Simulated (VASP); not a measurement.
Wanted: the native input for a VASP 6.6.1 run.

```
Task                   : single point
Functional             : PBE
Dispersion             : D3(BJ)
Potentials or basis    : VASP PAW PBE potentials, release 64 (Hf_pv, O, H)
Cutoff                 : 520 eV
k mesh                 : 9 × 9 × 1
Occupations            : gaussian, width 0.05 eV
Spin                   : collinear spin
Starting moments       : [0.0, 0.0, 0.0, 1.0] μB
Dipole correction      : yes
Further INCAR settings : ALGO = Normal; EDIFF = 1e-06; NBANDS = 24; NELMDL = -8
```

The structure of HfHO2 lies in POSCAR:

```
HfHO2
1.0
    3.2429183338      0.0000000000      0.0000000000
   -1.6214591669      2.8084496594      0.0000000000
    0.0000000000      0.0000000000     18.9470812416
Hf O H
1 2 1
Direct
    0.0000000000      0.0000000000      0.2624964002
    0.3333333333      0.6666666667      0.3138784896
    0.6666666667      0.3333333333      0.2111143109
    0.5555555556      0.4444444444      0.4009631428
```

These files were run (other wordings do the same):

INCAR

```
PREC     = Accurate       # precision mode
ENCUT    = 520            # plane-wave cutoff, eV
EDIFF    = 1E-6           # SCF threshold, eV
ISMEAR   = 0              # smearing method
SIGMA    = 0.05           # smearing width, eV
LREAL    = False          # projectors in reciprocal space
LASPH    = True           # aspherical terms in the spheres
NELM     = 200            # most SCF steps
ALGO     = Normal         # electronic algorithm
ISIF     = 2              # what is computed and relaxed
LWAVE    = False          # write WAVECAR
LCHARG   = True           # write CHGCAR
ISPIN    = 2              # spin polarisation
MAGMOM   = 0 0 0 1        # initial moments
LORBIT   = 11             # projections on sites
LMAXMIX  = 4              # l up to which the mixer works
LDIPOL   = True         
IDIPOL   = 3            
DIPOL    = 0.5 0.5 0.297
GGA      = PE             # functional
IVDW     = 12             # dispersion correction
LELF     = True           # ELF
LVHAR    = True         
LVACPOTAV= True         
NBANDS   = 24             # bands
GGA_COMPAT= False        
NELMDL   = -8
```

KPOINTS

```
regular mesh
0
Gamma
  9 9 1
```

Potentials or basis: VASP PAW PBE potentials, release 64 (Hf_pv, O, H).

The run is started by

```sh
$ cat potpaw_PBE.64/Hf_pv/POTCAR potpaw_PBE.64/O/POTCAR potpaw_PBE.64/H/POTCAR > POTCAR
$ mpirun -np 1 vasp_std > vasp.out
```

Results of the run:

The largest force is 0.653 eV/Å, the band gap on the k mesh is 2.40 eV (least direct gap 2.89 eV) and the net moment is 1.00 μB per cell. The site moments are Hf +0.01; O +0.06, +0.01; H +0.37 μB. The valence electrons inside the program's atomic spheres are Hf 8.44; O 5.06, 5.07; H 0.39. The dispersion energy per atom is -0.103 eV.

Caveat: spin-orbit coupling is left out, which moves the levels of the heavy elements.

Run time: 7.5 min on 1 thread of AMD EPYC 9755 128-Core Processor, on a shared host, peak memory 0.43 GiB.
